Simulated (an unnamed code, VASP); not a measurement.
# SiNi in VASP and in the unnamed code

INCAR

```
SYSTEM = SiNi
PREC = Accurate ; ENCUT = 520
EDIFF = 1E-6 ; ISMEAR = 0
SIGMA = 0.15 ; LREAL = .False.
LASPH = .True. ; NELM = 60
ALGO = Fast ; ISIF = 2
LWAVE = .False. ; LCHARG = .True.
GGA = PE ; LVHAR = .True.
NBANDS = 54 ; KPAR = 4
```

Contents of KPOINTS:

```
regular mesh
0
Gamma
  15 14 4
  0 0 0
```

POSCAR

```
SiNi
1.0
   -3.0552835563      0.0000000000      0.0000000000
    0.0000000000     -3.2583147307      0.0000000000
   -1.2221134225      0.0000000000     14.1281698886
Si Ni
6 6
Direct
    0.4542356367      0.5000000000      0.1144109083
    0.3209023033      0.5000000000      0.4477442417
    0.1875689700      0.5000000000      0.7810775750
   -0.3542489700      0.0000000000      0.8856224250
   -0.0875823033      0.0000000000      0.2189557583
   -0.2209156367      0.0000000000      0.5522890917
    0.1210192027      0.5000000000      0.9474519933
    0.3876858693      0.5000000000      0.2807853267
    0.2543525360      0.5000000000      0.6141186600
   -0.0210325360      0.0000000000      0.0525813400
   -0.1543658693      0.0000000000      0.3859146733
   -0.2876992027      0.0000000000      0.7192480067
```

Input for the unnamed code:

```yaml
crystal:
  lattice:
    - [-3.0552835563, 0.0, 0.0]
    - [0.0, -3.2583147307, 0.0]
    - [-1.2221134225, 0.0, 14.1281698886]
  atoms:
    - { symbol: Si, position: [0.4542356367, 0.5, 0.1144109083] }
    - { symbol: Si, position: [0.3209023033, 0.5, 0.4477442417] }
    - { symbol: Si, position: [0.18756897, 0.5, 0.781077575] }
    - { symbol: Si, position: [-0.35424897, 0.0, 0.885622425] }
    - { symbol: Si, position: [-0.0875823033, 0.0, 0.2189557583] }
    - { symbol: Si, position: [-0.2209156367, 0.0, 0.5522890917] }
    - { symbol: Ni, position: [0.1210192027, 0.5, 0.9474519933] }
    - { symbol: Ni, position: [0.3876858693, 0.5, 0.2807853267] }
    - { symbol: Ni, position: [0.254352536, 0.5, 0.61411866] }
    - { symbol: Ni, position: [-0.021032536, 0.0, 0.05258134] }
    - { symbol: Ni, position: [-0.1543658693, 0.0, 0.3859146733] }
    - { symbol: Ni, position: [-0.2876992027, 0.0, 0.7192480067] }
basis:
  ecutwfc: 420
kpoints:
  mp_grid: { grid: [15, 14, 4] }
hamiltonian:
  xc: pbe
scf:
  occupations: { method: gaussian, width: 0.15 }
output:
  forces: true
  stress: true
  eigenvalues: true
```

Alike in both runs: task single point; functional PBE; k mesh 15 × 14 × 4; occupations gaussian, width 0.15 eV; no spin polarisation.

```csv
,VASP,unnamed code
version,VASP 6.6.1,unnamed code
potentials or method,"VASP PAW PBE potentials, release 64 (Si, Ni)","scalar-relativistic, plane waves, PAW"
plane-wave cutoff (eV),520,420
valence electrons in the cell,84,132
```

VASP gave:

```
gap on the k mesh at the Fermi level (eV)                     : none
pressure (GPa)                                                : 2.5
traceless stress, the component that is largest in VASP (GPa) : -3.87
rms of the force components (eV/Å)                            : 0.634
```

Question: Estimate the unnamed code's values.

Answer: gap on the k mesh at the Fermi level (eV): none; pressure (GPa): 2.6; traceless stress, the component that is largest in VASP (GPa): -3.80; rms of the force components (eV/Å): 0.646.

Atom by atom the forces differ by 0.012 eV/Å (rms over components). A gap of «none» marks a metal or a gap that the smearing closes. VASP's potentials hold 84 valence electrons a cell and the unnamed code's 132, so a difference there can come from the potentials and not from the codes.

Time and hardware:

- unnamed code: 56 s of wall time on 2 threads of an Intel Xeon at 2.6 GHz (Ice Lake), started by `dft run input.yaml --threads 2 --pin off --max-ram 5120MiB --backend cpu --events-out ev --progress --plain --runs-dir out`.

Each run was timed once on a shared host, so it is rough. A time includes anything else that the run computed. The unnamed code was a development build. These times show the scale of the cost.
